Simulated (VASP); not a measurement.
Input of a VASP 6.6.1 run:

The input INCAR:

```
SYSTEM = TaAlZn
PREC = Accurate
ENCUT = 400
EDIFF = 1E-6
ISMEAR = -1
SIGMA = 0.3257
LREAL = .False.
LASPH = .True.
NELM = 120
ALGO = Normal
ISIF = 2
LWAVE = .False.
LCHARG = .False.
GGA = PE
NBANDS = 93
ISYM = 0
GGA_COMPAT = .False.
```

Contents of KPOINTS:

```
Automatic mesh
0
Gamma
  1 1 1
  0.25 0.25 0.25
```

The input POSCAR:

```
TaAlZn
1.0
    6.7401500000      0.0308890000     -0.0545220000
    0.0308890000      6.8534980000      0.2198220000
   -0.0545220000      0.2198220000      6.6701520000
Ta Al Zn
6 6 6
Direct
    0.4012909828      0.2780843125      0.5285969701
    0.6931490363      0.0267802962      0.6285113103
    0.0656718238      0.2005234429      0.8216850373
    0.7379217449      0.0574110098      0.1162763257
    0.9416321529      0.8245357989      0.8859917375
    0.8341362832      0.7607741652      0.4522802299
   -0.0932707969      0.3095541305      0.4306822216
    0.4522228569      0.7292913927      0.4603824324
    0.9072579592      0.4176909104      0.0650157398
    0.5964063602      0.7404178303      0.0323556554
    0.6669443833      0.5228975533      0.6952416910
    0.4980835769      0.2505222375     -0.0781812448
    0.2200264448     -0.1222163997      0.6528575564
    0.1546086807      0.6707123847      0.1487717576
    0.6120033165      0.4149781236      0.2407360917
    0.2875053815      0.5552055675     -0.1566130772
    0.2064037822      0.0963654001      0.2156759414
    0.1022649425      0.5188327494      0.5362289850
```

Potentials or basis: VASP PAW PBE potentials, release 64 (Ta_pv, Al, Zn).

Command:

```bash
$ cat potpaw_PBE.64/Ta_pv/POTCAR potpaw_PBE.64/Al/POTCAR potpaw_PBE.64/Zn/POTCAR > POTCAR
$ mpirun -np 1 vasp_std > vasp.out
```

(1) What does it give for the pressure?

(2) Predict the largest force.

## Answers

(1) 11.7 GPa.

(2) 4.806 eV/Å.

Caveat: the k points lie up to 0.94 Å⁻¹ apart, too coarse for converged energies, forces and pressures; the atoms stand as in a frame of molecular dynamics; so wide a smearing shifts energies and pressures.

The PBE single point behind this (18 atoms in its input) took 2 min of wall time on one MPI rank of Intel Xeon 8259CL. The host was shared with other jobs, which can slow a run.
